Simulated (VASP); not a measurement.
# Si5PdW2 (P4/mmm) in VASP: notebook, part 2 of 2

VASP 6.6.1. Earlier steps stand in the parts before.

### Step 4. Single point, PBE, collinear spin

This run uses another cell than the first one, of 14.06 Å³/atom.

The input, INCAR:

```
SYSTEM = Si5PdW2
ALGO     = Normal         ! electronic algorithm
EDIFF    = 1E-6           ! SCF threshold, eV
ENCUT    = 500            ! plane-wave cutoff, eV
GGA      = PE             ! functional
GGA_COMPAT= .FALSE.      
ISIF     = 2              ! what is computed and relaxed
ISMEAR   = 0              ! smearing method
ISPIN    = 2              ! spin polarisation
LASPH    = .TRUE.         ! aspherical terms in the spheres
LCHARG   = .FALSE.        ! write CHGCAR
LMAXMIX  = 4              ! l up to which the mixer works
LORBIT   = 11             ! projections on sites
LREAL    = .FALSE.        ! projectors in reciprocal space
LWAVE    = .FALSE.        ! write WAVECAR
MAGMOM   = 0 0 0 0 0 1 0 0 ! initial moments
NBANDS   = 43             ! bands
NELM     = 200            ! most SCF steps
PREC     = Accurate       ! precision mode
SIGMA    = 0.1            ! smearing width, eV
```

The input, KPOINTS:

```
k-points
0
G
  6 6 2
  0 0 0
```

The input, POSCAR:

```
Si5PdW2
1.0
    3.2452774053      0.0000000000      0.0000000000
    0.0000000000      3.2452774053      0.0000000000
    0.0000000000      0.0000000000     10.6803514049
Si Pd W
5 1 2
Direct
    0.5000000000      0.5000000000      0.8791038349
    0.0000000000      0.0000000000      0.7498240925
    0.5000000000      0.5000000000      0.1208961651
    0.0000000000      0.0000000000      0.2501759075
    0.0000000000      0.0000000000      0.5000000000
    0.0000000000      0.0000000000      0.0000000000
    0.5000000000      0.5000000000      0.6425227909
    0.5000000000      0.5000000000      0.3574772091
```

Potentials or basis: VASP PAW PBE potentials, release 64 (Si, Pd, W_sv).

Launch:

```console
$ cat potpaw_PBE.64/Si/POTCAR potpaw_PBE.64/Pd/POTCAR potpaw_PBE.64/W_sv/POTCAR > POTCAR
$ mpirun -np 1 vasp_std > vasp.out
```

OUTCAR:

```text
SYSTEM = Si5PdW2
   EDIFF = 1E-6
   ENCUT = 500
   GGA = PE
   ISIF = 2
   ISMEAR = 0
   ISPIN = 2
   LASPH = .TRUE.
   LORBIT = 11
   LREAL = .FALSE.
   NELM = 200
   PREC = Accurate

 ion  position               nearest neighbor table
   1  0.500  0.500  0.879-   7 2.53   3 2.58   6 2.63   6 2.63   6 2.63   6 2.63   2 2.68   2 2.68
                             2 2.68   2 2.68
   2  0.000  0.000  0.750-   7 2.57   7 2.57   7 2.57   7 2.57   5 2.67   6 2.67   1 2.68   1 2.68
                             1 2.68   1 2.68
   3  0.500  0.500  0.121-   8 2.53   1 2.58   6 2.63   6 2.63   6 2.63   6 2.63   4 2.68   4 2.68
                             4 2.68   4 2.68
   4  0.000  0.000  0.250-   8 2.57   8 2.57   8 2.57   8 2.57   5 2.67   6 2.67   3 2.68   3 2.68
[... 2016 lines left out ...]
      0.00000      0.00000      5.34018        -0.000000     -0.000000      0.000000
      0.00000      0.00000      0.00000        -0.000000     -0.000000      0.000000
      1.62264      1.62264      6.86237        -0.000000     -0.000000     -0.194865
      1.62264      1.62264      3.81798        -0.000000      0.000000      0.194865
 -----------------------------------------------------------------------------------
    total drift:                                0.000000     -0.000000     -0.000000

  FREE ENERGIE OF THE ION-ELECTRON SYSTEM (eV)
  ---------------------------------------------------
  free  energy   TOTEN  =       -59.1853401679 eV

  energy  without entropy=      -59.1692367162  energy(sigma->0) =      -59.17728844

 total charge

# of ion       s       p       d       tot
------------------------------------------
    1        0.779   0.800   0.000   1.579
    2        0.747   0.884   0.000   1.631
    3        0.779   0.800   0.000   1.579
    4        0.747   0.884   0.000   1.631
    5        0.750   0.816   0.000   1.565
    6        0.522   0.689   8.536   9.747
    7        2.320   6.272   3.518  12.110
    8        2.320   6.272   3.518  12.110
--------------------------------------------------
tot          8.963  17.417  15.571  41.952

 magnetization (x)

# of ion       s       p       d       tot
------------------------------------------
    1        0.000   0.000   0.000   0.000
    2        0.000   0.000   0.000   0.000
    3        0.000   0.000   0.000   0.000
    4        0.000   0.000   0.000   0.000
    5       -0.000  -0.000   0.000  -0.000
    6        0.000   0.000   0.000   0.000
    7       -0.000  -0.000  -0.000  -0.000
    8       -0.000  -0.000  -0.000  -0.000
--------------------------------------------------
tot          0.000  -0.000  -0.000  -0.000
```

OSZICAR:

```text
N       E                     dE             d eps       ncg     rms          rms(c)
DAV:   1     0.471820723309E+03    0.47182E+03   -0.28239E+04  3688   0.128E+03
DAV:   2    -0.363868631427E+02   -0.50821E+03   -0.48653E+03  3787   0.363E+02
DAV:   3    -0.617200016141E+02   -0.25333E+02   -0.24475E+02  4230   0.777E+01
DAV:   4    -0.622090761208E+02   -0.48907E+00   -0.48604E+00  4088   0.105E+01
DAV:   5    -0.622167454070E+02   -0.76693E-02   -0.76631E-02  4158   0.143E+00    0.351E+01
DAV:   6    -0.605966734969E+02    0.16201E+01   -0.23125E+01  3995   0.295E+01    0.182E+01
DAV:   7    -0.602982234609E+02    0.29845E+00   -0.12715E+01  4092   0.262E+01    0.938E+00
DAV:   8    -0.592784022585E+02    0.10198E+01   -0.65467E+00  4323   0.136E+01    0.317E+00
DAV:   9    -0.591860153449E+02    0.92387E-01   -0.53382E-01  4102   0.360E+00    0.155E+00
DAV:  10    -0.591873444530E+02   -0.13291E-02   -0.52042E-02  4032   0.937E-01    0.987E-01
DAV:  11    -0.591854856259E+02    0.18588E-02   -0.62175E-03  4083   0.558E-01    0.423E-01
DAV:  12    -0.591854076852E+02    0.77941E-04   -0.16338E-03  4148   0.196E-01    0.196E-01
DAV:  13    -0.591853599683E+02    0.47717E-04   -0.22997E-04  4093   0.764E-02    0.534E-02
DAV:  14    -0.591853365081E+02    0.23460E-04   -0.70137E-05  3990   0.509E-02    0.365E-02
DAV:  15    -0.591853392734E+02   -0.27652E-05   -0.13399E-05  3758   0.156E-02    0.192E-02
DAV:  16    -0.591853401679E+02   -0.89456E-06   -0.18636E-06  2693   0.769E-03
   1 F= -.59185340E+02 E0= -.59177288E+02  d E =-.161035E-01  mag=    -0.0005
```

stdout:

```text
POSCAR found type information on POSCAR SiPdW
 POSCAR found :  3 types and       8 ions
 scaLAPACK will be used
 LDA part: xc-table for (Slater+PW92), standard interpolation
 POSCAR, INCAR and KPOINTS ok, starting setup
 FFT: planning ... GRIDC
 FFT: planning ... GRID_SOFT
 FFT: planning ... GRID
 WAVECAR not read
 entering main loop
```

Wall time 86 s (1 thread of Oxide Virtual Turin-like, shared host); peak memory 0.29 GiB.

Results:

- Free energy: -59.1853 eV
- Pressure: 0.5 GPa
- Largest force: 0.195 eV/Å
- Band gap on the k mesh: zero (filled and empty bands overlap)
- Net moment: 0.00 μB per cell
- Valence electrons inside the program's atomic spheres: Si 1.58, 1.63, 1.56 (each value once); Pd 9.75; W 12.11

Forces on the atoms (eV/Å):
```
Si   0.000  0.000 -0.067
Si   0.000  0.000  0.103
Si   0.000  0.000  0.067
Si   0.000  0.000 -0.103
Si   0.000  0.000  0.000
Pd   0.000  0.000  0.000
W    0.000  0.000 -0.195
W    0.000  0.000  0.195
```

Caveat: spin-orbit coupling is left out, which moves the levels of the heavy elements.

### Step 5. Relaxation of shape and atoms at fixed volume, PBE (13.66 Å³/atom)

This run uses another cell than the first one, of 13.66 Å³/atom.

The input, INCAR:

```
ALGO     = Normal         # electronic algorithm
EDIFF    = 1E-7           # SCF threshold, eV
EDIFFG   = -0.01          # ionic threshold
ENCUT    = 500            # plane-wave cutoff, eV
GGA      = PE             # functional
GGA_COMPAT= False        
IBRION   = 2              # ionic algorithm
ISIF     = 4              # what is computed and relaxed
ISMEAR   = 0              # smearing method
LASPH    = True           # aspherical terms in the spheres
LCHARG   = False          # write CHGCAR
LREAL    = False          # projectors in reciprocal space
LWAVE    = False          # write WAVECAR
NELM     = 120            # most SCF steps
NELMIN   = 4            
NSW      = 50             # ionic steps
PREC     = Accurate       # precision mode
SIGMA    = 0.1            # smearing width, eV
```

The input, KPOINTS:

```
k-points
0
Gamma
  10 10 4
```

The input, POSCAR:

```
Si5PdW2
1.0
    3.2130464412      0.0000000000      0.0000000000
    0.0000000000      3.2130464412      0.0000000000
    0.0000000000      0.0000000000     10.5838895221
Si Pd W
5 1 2
Direct
    0.5000000000      0.5000000000      0.8775843541
    0.0000000000      0.0000000000      0.7495090021
    0.5000000000      0.5000000000      0.1224156459
    0.0000000000      0.0000000000      0.2504909979
    0.0000000000      0.0000000000      0.5000000000
    0.0000000000      0.0000000000      0.0000000000
    0.5000000000      0.5000000000      0.6417998570
    0.5000000000      0.5000000000      0.3582001430
```

Launch:

```console
$ cat potpaw_PBE.64/Si/POTCAR potpaw_PBE.64/Pd/POTCAR potpaw_PBE.64/W_sv/POTCAR > POTCAR
$ mpirun -np 1 vasp_std > vasp.out
```

Wall time 9.1 min (1 thread of Oxide Virtual Turin-like, shared host); peak memory 0.31 GiB.

The run converged. Its results:

| Property | Result |
| --- | --- |
| Free energy | -59.1001 eV |
| Energy gained by relaxing | 0.3 meV/atom |
| Ionic steps | 7 |
| Pressure after relaxing | 6.2 GPa |
| Largest force after relaxing | 0.009 eV/Å |
| Band gap on the k mesh | zero (bands 29 and 30 overlap by 1.26 eV) |

Forces on the atoms (eV/Å):
```
Si   0.000  0.000  0.009
Si   0.000  0.000  0.000
Si   0.000  0.000 -0.009
Si   0.000  0.000  0.000
Si   0.000  0.000  0.000
Pd   0.000  0.000  0.000
W    0.000  0.000 -0.001
W    0.000  0.000  0.001
```

The path:
| step | energy change (eV) | largest force (eV/Å) | pressure (GPa) | volume (Å³) |
| --- | --- | --- | --- | --- |
| 1 | 0.0000 | 0.1529 | 6.41 | 109.26 |
| 2 | -0.0020 | 0.0507 | 6.23 | 109.26 |
| 3 | -0.0020 | 0.0483 | 6.23 | 109.26 |
| 4 | -0.0024 | 0.0248 | 6.20 | 109.26 |
| 5 | -0.0024 | 0.0199 | 6.19 | 109.26 |
| 6 | -0.0025 | 0.0123 | 6.19 | 109.26 |
| 7 | -0.0025 | 0.0093 | 6.19 | 109.26 |

Final structure:
```xyz
8
Lattice="3.2126 0.0000 0.0000 0.0000 3.2126 0.0000 0.0000 0.0000 10.5868" Properties=species:S:1:pos:R:3 pbc="T T T"
Si    1.6063    1.6063    9.2914
Si    3.2126    0.0000    7.9487
Si    1.6063    1.6063    1.2955
Si    0.0000    0.0000    2.6381
Si    0.0000    0.0000    5.2934
Pd    0.0000    0.0000    0.0000
W     1.6063    1.6063    6.7915
W     1.6063    1.6063    3.7954
```

Levels at points of the mesh, in eV from the Fermi level:
```
           k point  band 25  band 26  band 27  band 28  band 29  band 30  band 31  band 32  band 33  band 34
(0.00, 0.00, 0.00)    -1.19    -1.19    -0.17    -0.17     0.77     0.77     1.05     2.14     2.46     2.46
(0.50, 0.00, 0.00)    -2.67    -2.09    -1.90    -0.82     0.09     1.64     2.00     2.76     2.95     3.23
(0.50, 0.50, 0.00)    -2.99    -2.35    -2.35    -0.95    -0.32     0.93     0.93     1.04     1.14     1.93
(0.00, 0.00, 0.50)    -1.86    -1.86     0.63     0.63     0.76     1.05     1.09     1.51     1.51     2.30
(0.50, 0.00, 0.50)    -2.69    -2.30    -2.14    -0.87     0.20     1.37     2.75     2.85     2.89     3.51
(0.50, 0.50, 0.50)    -2.53    -2.53    -1.91    -1.60    -0.38     0.28     1.07     1.07     1.77     1.77
```

Caveat: spin-orbit coupling is left out, which moves the levels of the heavy elements.

### Step 6. Summary

```tsv
task	spin	cell	k mesh	smearing	gap on the mesh (eV)	pressure (GPa)	largest force (eV/Å)
single point	off	a = 4.319, b = 4.319, c = 6.133 Å, 8 atoms, atomic positions A	4 × 4 × 3	gaussian 0.2 eV	none	-0.1	0.08
single point	off	a = 3.862, b = 3.862, c = 7.625 Å, 8 atoms, atomic positions B	4 × 4 × 2	gaussian 0.2 eV	none	0.0	-
single point	collinear	a = 3.245, b = 3.245, c = 10.680 Å, 8 atoms, atomic positions C	6 × 6 × 2	gaussian 0.1 eV	none	0.5	0.19
relaxation of shape and atoms at fixed volume	off	relaxed from a = 3.213, b = 3.213, c = 10.584 Å, 8 atoms, atomic positions D	10 × 10 × 4	gaussian 0.1 eV	none	6.2	0.01
```

Alike in all rows: level PBE; potentials or basis VASP PAW PBE potentials, release 64 (Si, Pd, W_sv); cutoff (eV) 500.

Caveats: some runs use coarse meshes; spin-orbit coupling is left out, which moves the levels of the heavy elements.

Total energies depend on the potentials used, so only differences within one code and one set of settings carry meaning.
